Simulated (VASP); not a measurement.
# BN in VASP: notebook

Runs on BN. Level: HSE06. Tasks: single point.

Everything below comes from runs of VASP 6.6.1. Logs are shortened: lines on timing, memory, paths and dates and some standing lists are left out, and cuts for length are marked.

## (1) The cell of the first run

The structure is tetragonal, space group I-4m2 (No. 119). Conventional cell: a = 2.552 Å, b = 2.552 Å, c = 3.784 Å, α = 90.00°, β = 90.00°, γ = 90.00°. B (site symmetry -4m2) has 4 N at 1.59 Å within 2.1 Å. N (site symmetry -4m2) has 4 B at 1.59 Å within 2.1 Å.

## (2) Single point, HSE06 (uniaxial z strain +4.8%)

POSCAR

```
BN
1.0
    0.0000000000      1.8048254497      1.8919985189
    1.8048254497      0.0000000000      1.8919985189
    1.8048254497      1.8048254497      0.0000000000
B N
1 1
Direct
    0.0000000000      0.0000000000      0.0000000000
    0.2500000000      0.2500000000      0.2500000000
```

INCAR.step1

```
SYSTEM = BN
PREC     = Accurate       ! precision mode
ENCUT    = 520            ! plane-wave cutoff, eV
EDIFF    = 1E-5           ! SCF threshold, eV
ISMEAR   = 0              ! smearing method
SIGMA    = 0.01           ! smearing width, eV
LREAL    = .False.        ! projectors in reciprocal space
LASPH    = .True.         ! aspherical terms in the spheres
NELM     = 100            ! most SCF steps
ALGO     = Normal         ! electronic algorithm
ISIF     = 2              ! what is computed and relaxed
LWAVE    = .True.         ! write WAVECAR
GGA      = PE             ! functional
NBANDS   = 11             ! bands
```

INCAR.step2

```
SYSTEM = BN
PREC     = Accurate       ! precision mode
ENCUT    = 520            ! plane-wave cutoff, eV
EDIFF    = 1E-6           ! SCF threshold, eV
ISMEAR   = 0              ! smearing method
SIGMA    = 0.01           ! smearing width, eV
LREAL    = .False.        ! projectors in reciprocal space
LASPH    = .True.         ! aspherical terms in the spheres
NELM     = 100            ! most SCF steps
ALGO     = Normal         ! electronic algorithm
ISIF     = 2              ! what is computed and relaxed
LWAVE    = .False.        ! write WAVECAR
LCHARG   = .True.         ! write CHGCAR
GGA      = PE             ! functional
LHFCALC  = .True.         ! exact exchange
HFSCREEN = 0.2079         ! screening, 1/A
PRECFOCK = Normal       
LELF     = .True.         ! ELF
LVHAR    = .True.       
ISTART   = 1            
NBANDS   = 11             ! bands
```

KPOINTS

```
Automatic mesh
0
Gamma
  8 8 8
  0 0 0
```

Potentials or basis: VASP PAW PBE potentials, release 64 (B, N).

Launch:

```console
> cat potpaw_PBE.64/B/POTCAR potpaw_PBE.64/N/POTCAR > POTCAR
> cp INCAR.step1 INCAR
> mpirun -np 1 vasp_std > vasp.out
> cp INCAR.step2 INCAR
> mpirun -np 1 vasp_std > vasp.out
```

OUTCAR:

```text
SYSTEM = BN
   PREC = Accurate
   ENCUT = 520
   EDIFF = 1E-6
   ISMEAR = 0
   LREAL = .False.
   LASPH = .True.
   NELM = 100
   ISIF = 2
   GGA = PE
   LHFCALC = .True.
   HFSCREEN = 0.2079
   PRECFOCK = Normal
   ISTART = 1

 ion  position               nearest neighbor table
   1  0.000  0.000  0.000-   2 1.59   2 1.59   2 1.59   2 1.59
   2  0.250  0.250  0.250-   1 1.59   1 1.59   1 1.59   1 1.59

  LATTYP: Found a body centered tetragonal cell.
 ALAT       =     2.5524086287
 C/A-ratio  =     1.4825200774

  Lattice vectors:

 A1 = (  -1.8048254497,   0.0000000000,   1.8919985189)
 A2 = (   1.8048254497,   0.0000000000,   1.8919985189)
 A3 = (   0.0000000000,   1.8048254497,  -1.8919985189)

Analysis of symmetry for initial positions (statically):
=====================================================================
 Subroutine PRICEL returns:
 Original cell was already a primitive cell.

 Routine SETGRP: Setting up the symmetry group for a
 body centered tetragonal supercell.

 Subroutine GETGRP returns: Found  8 space group operations
 (whereof  8 operations were pure point group operations)
 out of a pool of 16 trial point group operations.

The static configuration has the point symmetry D_2d.

Analysis of symmetry for dynamics (positions and initial velocities):
=====================================================================
 Subroutine PRICEL returns:
 Original cell was already a primitive cell.

 Routine SETGRP: Setting up the symmetry group for a
 body centered tetragonal supercell.

 Subroutine GETGRP returns: Found  8 space group operations
 (whereof  8 operations were pure point group operations)
 out of a pool of 16 trial point group operations.

The dynamic configuration has the point symmetry D_2d.

 Subroutine INISYM returns: Found  8 space group operations
 (whereof  8 operations are pure point group operations),
 and found     1 'primitive' translations

----------------------------------------------------------------------------------------

                                     Primitive cell

  volume of cell :      12.3260

  direct lattice vectors                    reciprocal lattice vectors
     0.000000000  1.804825450  1.891998519    -0.277035101  0.277035101  0.264270820
     1.804825450  0.000000000  1.891998519     0.277035101 -0.277035101  0.264270820
     1.804825450  1.804825450  0.000000000     0.277035101  0.277035101 -0.264270820

  length of vectors
     2.614775956  2.614775956  2.552408629     0.472584342  0.472584342  0.472584342

  position of ions in fractional coordinates (direct lattice)
     0.000000000  0.000000000  0.000000000
     0.250000000  0.250000000  0.250000000

  ion indices of the primitive-cell ions
   primitive index   ion index
                 1           1
                 2           2

----------------------------------------------------------------------------------------

 KPOINTS: Automatic mesh

Automatic generation of k-mesh.
 Grid dimensions read from file:
 generate k-points for:    8    8    8

 Generating k-lattice:

  Cartesian coordinates                     Fractional coordinates (reciprocal lattice)
    -0.034629388  0.034629388  0.033033852     0.125000000  0.000000000  0.000000000
     0.034629388 -0.034629388  0.033033852     0.000000000  0.125000000  0.000000000
     0.034629388  0.034629388 -0.033033852    -0.000000000 -0.000000000  0.125000000

  Length of vectors
     0.059073043  0.059073043  0.059073043

  Shift w.r.t. Gamma in fractional coordinates (k-lattice)
     0.000000000  0.000000000  0.000000000

 Subroutine IBZKPT returns following result:
 ===========================================

 Found     59 irreducible k-points:

 Following reciprocal coordinates:
            Coordinates               Weight
  0.000000  0.000000  0.000000      1.000000
  0.125000  0.000000  0.000000      8.000000
  0.250000  0.000000  0.000000      8.000000
  0.375000  0.000000  0.000000      8.000000
  0.500000  0.000000  0.000000      4.000000
  0.125000  0.125000  0.000000      2.000000
[... 16 lines left out ...]
  0.250000  0.000000  0.125000     16.000000
  0.375000  0.000000  0.125000     16.000000
 [... further k-points ...]
   k-points           NKPTS =     59   k-points in BZ     NKDIM =    512   number of bands    NBANDS=     11
   number of dos      NEDOS =    301   number of ions     NIONS =      2
   total plane-waves  NPLWV =   8000
   dimension x,y,z NGX =    20 NGY =   20 NGZ =   20
   dimension x,y,z NGXF=    40 NGYF=   40 NGZF=   40
   ions per type =               1   1
   NGX,Y,Z   is equivalent  to a cutoff of  12.72, 12.72, 13.03 a.u.
   NGXF,Y,Z  is equivalent  to a cutoff of  25.43, 25.43, 26.05 a.u.
 SYSTEM =  BN
   PREC   = accura    normal or accurate (medium, high low for compatibility)
   ISTART =      1    job   : 0-new  1-cont  2-samecut
   ICHARG =      0    charge: 1-file 2-atom 10-const
   ISPIN  =      1    spin polarized calculation?
   LNONCOLLINEAR =      F non collinear calculations
   LSORBIT =      F    spin-orbit coupling
   LASPH  =      T    aspherical Exc in radial PAW
   ENCUT  =  520.0 eV  38.22 Ry    6.18 a.u.   4.86  4.86  4.75*2*pi/ulx,y,z
   NELM   =    100;   NELMIN=  2; NELMDL=  0     # of ELM steps
   EDIFF  = 0.1E-05   stopping-criterion for ELM
   LREAL  =      F    real-space projection
   EDIFFG = 0.1E-04   stopping-criterion for IOM
   NSW    =      0    number of steps for IOM
   IBRION =     -1    ionic relax: 0-MD 1-quasi-New 2-CG
   NFREE  =      0    steps in history (QN), initial steepest desc. (CG)
   ISIF   =      2    stress and relaxation
   ISYM   =      3    0-nonsym 1-usesym 2-fastsym
   POTIM  = 0.5000    time-step for ionic-motion
   TEBEG  =    0.0;   TEEND  =   0.0 temperature during run
   PSTRESS=    0.0 pullay stress
   NELECT =       8.0000    total number of electrons
   NUPDOWN=      -1.0000    fix difference up-down
   EMIN   =  10.00;   EMAX   =-10.00  energy-range for DOS
   EFERMI =   0.00;   METHOD = LEGACY
   ISMEAR =     0;   SIGMA  =   0.01  broadening in eV -4-tet -1-fermi 0-gaus
   EFERMI_NEDOS =   21; number of points for ismear=-14 and -15
   IALGO  =     38    algorithm
   IMIX   =      1    mixing-type and parameters
     AMIX     =   0.40;   BMIX     =  1.00
     AMIX_MAG =   1.60;   BMIX_MAG =  1.00
  volume/ion in A,a.u.               =       6.16        41.59
  Fermi-wavevector in a.u.,A,eV,Ry     =   1.417417  2.678530 27.335085  2.009072
  Thomas-Fermi vector in A             =   2.538650
   LORBIT       =      0    0 simple, 1 ext, 2 COOP (PROOUT), +10 PAW based schemes
   GGA     = PE    functional components
   LHFCALC =     T    Hartree Fock is set to
   PRECFOCK=normal    Normal, Fast or Accurate (Low or Medium for compatibility)
   ENCUT4O =  -1.0   cutoff for four orbital integrals eV
   NKREDX  =     1    reduce k-point grid by
   NKREDY  =     1    reduce k-point grid by
   NKREDZ  =     1    reduce k-point grid by
   AEXX    =    0.2500 exact exchange contribution
   HFSCREEN=    0.2079 screening length (either q_TF or 0.3 A-1)
   HFSCREENC=   0.2079 screening length for correlation (either q_TF or 0.3 A-1)
   ENCUTFOCK=  -1.0 apply spherical cutoff to Coloumb kernel
   IVDW    =     0    specifies the selected vdW correction
   LEPSILON=     F    determine dielectric tensor
   LRPA    =     F    only Hartree local field effects (RPA)
 non-spin polarized calculation
 Gauss-broadening in eV      SIGMA  =   0.01
  energy-cutoff  :      520.00
  volume of cell :       12.33
 maximum number of plane-waves:       344
  NGX = 16; NGY = 16; NGZ = 16

 number of electron       8.0000001 magnetization

 Free energy of the ion-electron system (eV)
  ---------------------------------------------------
  ext. energy  EPLUGINS =         0.00000000
  ---------------------------------------------------
  free energy    TOTEN  =       -20.24649464 eV

  energy without entropy =      -20.24649464  energy(sigma->0) =      -20.24649464

 E-fermi :   6.2591     XC(G=0): -10.3294

 val. band max:        6.2092744723   @ k =   0.0000   0.0000   0.0000
 cond. band min:      11.5053710033   @ k =   0.5000   0.0000   0.5000
 fundamental gap:      5.2960965310
 Fermi energy:         6.2591405489

 k-point     1 :       0.0000    0.0000    0.0000
  band No.  band energies     occupation
      1     -15.5619      2.00000
      2       5.7112      2.00000
      3       6.2093      2.00000
      4       6.2093      2.00000
      5      16.2805      0.00000
      6      16.2805      0.00000
      7      16.6176      0.00000
      8      17.4244      0.00000
      9      31.9560      0.00000
     10      33.7603      0.00000
     11      34.2814      0.00000

 k-point     2 :       0.1250    0.0000    0.0000
  band No.  band energies     occupation
      1     -15.1670      2.00000
      2       4.0551      2.00000
      3       5.4771      2.00000
      4       5.8616      2.00000
      5      16.4277      0.00000
      6      16.8857      0.00000
      7      17.2009      0.00000
      8      18.8306      0.00000
      9      30.9579      0.00000
     10      31.8306      0.00000
     11      32.8996      0.00000

 k-point     3 :       0.2500    0.0000    0.0000
  band No.  band energies     occupation
      1     -14.0242      2.00000
      2       0.2651      2.00000
      3       4.6014      2.00000
      4       5.1666      2.00000
      5      16.6511      0.00000
      6      17.9803      0.00000
      7      18.1164      0.00000
      8      21.1183      0.00000
      9      30.2160      0.00000
     10      31.3403      0.00000
     11      31.4855      0.00000

 k-point     4 :       0.3750    0.0000    0.0000
  band No.  band energies     occupation
      1     -12.3551      2.00000
      2      -3.3646      2.00000
      3       3.9046      2.00000
      4       4.6077      2.00000
      5      16.7468      0.00000
      6      18.5129      0.00000
      7      18.5169      0.00000
      8      22.5507      0.00000
      9      30.5446      0.00000
     10      32.6930      0.00000
     11      32.8451      0.00000
[... 239 lines left out ...]
 k-point    22 :       0.1250    0.0000    0.1250
  band No.  band energies     occupation
      1     -15.0190      2.00000
      2       4.6223      2.00000
      3       4.8372      2.00000
      4       5.0040      2.00000
      5      15.4883      0.00000
      6      17.5614      0.00000
      7      18.4096      0.00000
      8      18.7252      0.00000
      9      28.8490      0.00000
     10      33.3937      0.00000
     11      34.8283      0.00000

 k-point    23 :       0.2500    0.0000    0.1250
  band No.  band energies     occupation
      1     -14.1095      2.00000
      2       1.5582      2.00000
      3       3.8410      2.00000
      4       4.6684      2.00000
      5      15.5764      0.00000
      6      18.4587      0.00000
      7      19.4221      0.00000
      8      20.2731      0.00000
      9      27.3994      0.00000
     10      33.3669      0.00000
     11      34.0664      0.00000

 k-point    24 :       0.3750    0.0000    0.1250
  band No.  band energies     occupation
      1     -12.5820      2.00000
      2      -2.0824      2.00000
      3       3.2041      2.00000
      4       3.9168      2.00000
      5      16.1653      0.00000
      6      18.8559      0.00000
      7      20.0549      0.00000
      8      21.3996      0.00000
      9      28.3196      0.00000
     10      33.2339      0.00000
     11      34.8660      0.00000

 [... further k-points ...]

------------------------ aborting loop because EDIFF is reached ----------------------------------------

  FORCE on cell =-STRESS in cart. coord.  units (eV):
  Direction    XX          YY          ZZ          XY          YZ          ZX
  --------------------------------------------------------------------------------------
  -------------------------------------------------------------------------------------
  Total       -0.8067555     -0.8067555     -3.2023679      0.0000000      0.0000000     -0.0000000
  in kB     -104.8651818   -104.8651818   -416.2560995      0.0000000      0.0000000     -0.0000000
  external PRESSURE =    -208.6621544 kB  Pullay stress =       0.0000000 kB

 VOLUME and BASIS-vectors are now :
 -----------------------------------------------------------------------------
  energy-cutoff  :      520.00
  volume of cell :       12.33
      direct lattice vectors                 reciprocal lattice vectors
     0.000000000  1.804825450  1.891998519    -0.277035101  0.277035101  0.264270820
     1.804825450  0.000000000  1.891998519     0.277035101 -0.277035101  0.264270820
     1.804825450  1.804825450  0.000000000     0.277035101  0.277035101 -0.264270820

 POSITION                                       TOTAL-FORCE (eV/Angst)
 -----------------------------------------------------------------------------------
      0.00000      0.00000      0.00000        -0.000000     -0.000000     -0.000000
      0.90241      0.90241      0.94600         0.000000      0.000000      0.000000
 -----------------------------------------------------------------------------------
    total drift:                               -0.000000     -0.000000      0.000001

  FREE ENERGIE OF THE ION-ELECTRON SYSTEM (eV)
  ---------------------------------------------------
  free  energy   TOTEN  =       -20.2464946448 eV

  energy  without entropy=      -20.2464946448  energy(sigma->0) =      -20.24649464
```

It took 39 min on 1 thread of Intel Xeon 8259CL, shared host; peak memory 0.24 GiB.

Results:

```yaml
Free_energy: -20.2465 eV
Pressure: -20.9 GPa
Band_gap_on_the_k_mesh: 5.30 eV (least direct gap 10.07 eV)
```

Caveat: the cell differs from its parent crystal (uniaxial z strain +4.8%); the stress differs along the axes, from -42 to -10 GPa; the PAW data sets were made with another functional, which shifts forces and pressure a little. A k mesh can miss the band edges.

## (3) Single point, HSE06 (shear xy strain -4.2%)

POSCAR

```
BN
1.0
   -0.0383525408      1.8048254497      1.8048254497
    1.8048254497     -0.0383525408      1.8048254497
    1.7664729089      1.7664729089      0.0000000000
B N
1 1
Direct
   -0.0001979871     -0.0001979871      0.0001979871
    0.2501979871      0.2501979871      0.2498020129
```

INCAR.step1

```
SYSTEM = BN
PREC = Accurate
ENCUT = 520
EDIFF = 1E-5
ISMEAR = 0
SIGMA = 0.01
LREAL = .False.
LASPH = .True.
NELM = 60
ALGO = Normal
ISIF = 2
LWAVE = .True.
LCHARG = .False.
NBANDS = 11
GGA = PE
```

INCAR.step2

```
SYSTEM = BN
PREC = Accurate
ENCUT = 520
EDIFF = 1E-6
ISMEAR = 0
SIGMA = 0.01
LREAL = .False.
LASPH = .True.
NELM = 60
ALGO = Normal
ISIF = 2
LWAVE = .False.
LCHARG = .False.
GGA = PE
LHFCALC = .True.
HFSCREEN = 0.2079
PRECFOCK = Normal
NBANDS = 11
ISTART = 1
```

KPOINTS

```
regular mesh
0
Gamma
  8 8 8
  0 0 0
```

Potentials or basis: VASP PAW PBE potentials, release 64 (B, N).

Launch:

```console
> cat potpaw_PBE.64/B/POTCAR potpaw_PBE.64/N/POTCAR > POTCAR
> cp INCAR.step1 INCAR
> mpirun -np 1 vasp_std > vasp.out
> cp INCAR.step2 INCAR
> mpirun -np 1 vasp_std > vasp.out
```

Run time: 68 min. Hardware: 1 thread of Intel Xeon Platinum 8375C at 2.90GHz (Ice Lake), shared host; peak memory 0.23 GiB.

The run converged. Its results:

```
Free energy            : -20.2962 eV
Pressure               : -3.1 GPa
Largest force          : 0.040 eV/Å
Band gap on the k mesh : 5.58 eV (least direct gap 9.90 eV)
```

Forces on the atoms (eV/Å):
```
B    0.000  0.000 -0.040
N    0.000  0.000  0.040
```

Stress tensor (GPa, compression positive):
```
-2.82 20.13  0.00
20.13 -2.82  0.00
 0.00  0.00 -3.73
```

Levels at points of the mesh, in eV from the valence-band top:
```csv
k point,band 1,band 2,band 3,band 4,band 5,band 6,band 7,band 8
"(0.00, 0.00, 0.00)",-22.26,-0.16,-0.11,0.00,9.90,10.09,11.10,12.54
"(0.50, 0.00, 0.00)",-17.90,-11.81,-2.05,-2.01,11.85,12.68,12.95,17.32
"(0.50, 0.50, 0.00)",-16.23,-9.89,-5.83,-5.00,5.58,10.83,20.42,20.48
"(0.00, 0.00, 0.50)",-17.51,-11.72,-2.41,-2.32,11.32,11.98,12.69,17.35
"(0.50, 0.00, 0.50)",-16.21,-9.90,-5.42,-5.41,5.69,10.68,20.23,20.38
```

Caveat: the cell differs from its parent crystal (shear xy strain -4.2%); the cell stands under tension; the PAW data sets were made with another functional, which shifts forces and pressure a little. A k mesh can miss the band edges.
